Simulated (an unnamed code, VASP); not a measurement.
## Two plane-wave programs on AlN

```
CELL_PARAMETERS angstrom
0.00000 2.76458 4.31591
1.38314 0.00000 4.31591
1.38314 2.76458 0.00000
ATOMIC_POSITIONS crystal
Al 0.93677 0.93677 0.56323
Al 0.68677 0.68677 0.31323
N 0.31323 0.31323 0.68677
N 0.56323 0.56323 0.93677
```

Alike in both runs: task relaxation of cell and atoms; functional PBE; k mesh 8 × 8 × 8; occupations gaussian, width 0.1 eV; no spin polarisation.

|  | VASP | unnamed code |
| --- | --- | --- |
| version | VASP 6.6.1 | unnamed code |
| potentials or method | VASP PAW PBE potentials, release 64 (Al, N), cutoff 600 eV | scalar-relativistic, plane waves, PAW |
| valence electrons in the cell | 16 | 16 |

|  | VASP | unnamed code | unnamed code less VASP |
| --- | --- | --- | --- |
| gap on the k mesh at the Fermi level, each at its own relaxed structure (eV) | 3.20 | 3.16 | -0.033 |
| relaxed volume (Å³/atom) | 9.76 | 9.79 | +0.024 |
| relaxed cell length with the largest relative difference (Å) | 5.044 | 5.052 | +0.0076 |

Noted on VASP's run: the volume moved by over 15 %.

How long it took:

|  | VASP | unnamed code |
| --- | --- | --- |
| wall time | not given | 122 s |
| run on | 1 core | 1 thread |
| processor | AMD EPYC 7R13 (Zen 3) | AMD EPYC 7571 |
| launch command | `mpirun -np 1 vasp_std > vasp.out` | `dft run input.yaml --threads 1 --pin off --max-ram 2560MiB --backend cpu --events-out ev --progress --plain --runs-dir out` |

Each run was timed once on a shared host, so it is rough. The unnamed code's time covers its whole relaxation, of 10 steps. The unnamed code was a development build.
